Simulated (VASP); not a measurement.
Write the native input for VASP 6.6.1 that does the following.

- Task: single point
- Functional: PBE0
- Potentials or basis: VASP PAW PBE potentials, release 64 (Hf_pv)
- Cutoff: 520 eV
- k mesh: 4 × 4 × 4
- Occupations: fermi-dirac, width 0.05 eV
- Spin: non-collinear spin, zero start, spin-orbit coupling
- Starting moments: [[0.0, 0.0, 0.0]] μB
- Dipole correction: no
- Grid for exact exchange (PRECFOCK): Normal
- Further INCAR settings: ALGO = Normal; EDIFF = 1e-07; NBANDS = 21
- Share of exact exchange: 0.25

Hf:

```xyz
1
Lattice="-1.8050 1.8050 1.8050 1.8050 -1.8050 1.8050 1.8050 1.8050 -1.8050" Properties=species:S:1:pos:R:3 pbc="T T T"
Hf    0.0000    0.0000    0.0000
```

This isn't the form of Hf at room conditions, which is hcp.

These files were run (other wordings do the same):

POSCAR

```
Hf
1.0
   -1.8050000000      1.8050000000      1.8050000000
    1.8050000000     -1.8050000000      1.8050000000
    1.8050000000      1.8050000000     -1.8050000000
Hf
1
Direct
    0.0000000000      0.0000000000      0.0000000000
```

INCAR.step1

```
  PREC = Accurate
  ENCUT = 520
  EDIFF = 1E-5
  ISMEAR = -1
  SIGMA = 0.05
  LREAL = F
  LASPH = T
  NELM = 150
  ALGO = Normal
  ISIF = 2
  LWAVE = T
  LCHARG = F
  MAGMOM = 0 0 0
  LORBIT = 11
  LSORBIT = T
  GGA_COMPAT = F
  LORBMOM = T
  LMAXMIX = 4
  GGA = PE
  NBANDS = 21
```

INCAR.step2

```
  PREC = Accurate
  ENCUT = 520
  EDIFF = 1E-7
  ISMEAR = -1
  SIGMA = 0.05
  LREAL = F
  LASPH = T
  NELM = 150
  ALGO = Normal
  ISIF = 2
  LWAVE = F
  LCHARG = F
  MAGMOM = 0 0 0
  LORBIT = 11
  LSORBIT = T
  GGA_COMPAT = F
  LORBMOM = T
  LMAXMIX = 4
  GGA = PE
  LHFCALC = T
  AEXX = 0.25
  PRECFOCK = Normal
  ISTART = 1
  NBANDS = 21
```

KPOINTS

```
Automatic mesh
0
Gamma
  4 4 4
```

Potentials or basis: VASP PAW PBE potentials, release 64 (Hf_pv).

The run is started by

```console
$ cat potpaw_PBE.64/Hf_pv/POTCAR > POTCAR
$ cp INCAR.step1 INCAR
$ mpirun -np 1 vasp_ncl > vasp.out
$ cp INCAR.step2 INCAR
$ mpirun -np 1 vasp_ncl > vasp.out
```

Results of the run:

- Pressure: -6.2 GPa
- Net moment: 0.09 μB per cell
- Valence electrons inside the program's atomic spheres: Hf 8.30

Caveat: the k points lie up to 0.62 Å⁻¹ apart; a moment this small can come from the mesh or the smearing; the PAW data sets were made with another functional, which shifts forces and pressure a little.

It took 13 min on 1 thread of AMD EPYC 7R13 Processor (Zen 3), with other jobs on the host, peak memory 0.18 GiB.
